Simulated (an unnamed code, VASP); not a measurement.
# One calculation of HfO2, two programs

```xyz
3
Lattice="0.0000 2.4533 2.4533 2.4533 0.0000 2.4533 2.4533 2.4533 0.0000" Properties=species:S:1:pos:R:3 pbc="T T T"
Hf    0.0000    0.0000    0.0000
O     1.2267    1.2267    1.2267
O     3.6800    3.6800    3.6800
```

Change from the starting cell: hydrostatic strain -3.0%.

Alike in both runs: task single point; functional HSE06; k mesh 6 × 6 × 6; no spin polarisation.

|  | VASP | unnamed code |
| --- | --- | --- |
| version | VASP 6.6.1 | unnamed code |
| potentials or method | VASP PAW PBE potentials, release 64 (Hf_pv, O) | plane waves, PAW |
| plane-wave cutoff (eV) | 520 | 420 |
| occupations | gaussian, width 0.01 eV | fixed |
| valence electrons in the cell | 22 | 38 |

```tsv
	VASP	unnamed code	unnamed code less VASP
gap on the k mesh at the Fermi level (eV)	5.65	5.67	+0.021
pressure (GPa)	23.3	29.4	+6.11
```

One of these differences is far larger than is usual between the two programs; its cause wasn't traced. VASP's potentials hold 22 valence electrons a cell and the unnamed code's 38, so a difference there can come from the potentials and not from the codes. The unnamed code's warnings: stress exchange threshold loose, stress scf threshold loose.

Neither program's run includes spin-orbit coupling.

Time and hardware:

|  | VASP | unnamed code |
| --- | --- | --- |
| wall time | not given | 58 s |
| run on | 1 core | 2 threads |
| processor | Intel Xeon Platinum 8559C (Emerald Rapids) | AMD EPYC 7R13 (Zen 3) |
| GPUs | none | 1 NVIDIA H100 GPU |
| launch command | `mpirun -np 1 vasp_std > vasp.out` | not recorded |

Each time is that of a single run on a host shared with other jobs, which can slow it. A run may also have computed things that aren't shown. The unnamed code was a development build. These times show the scale of the cost.
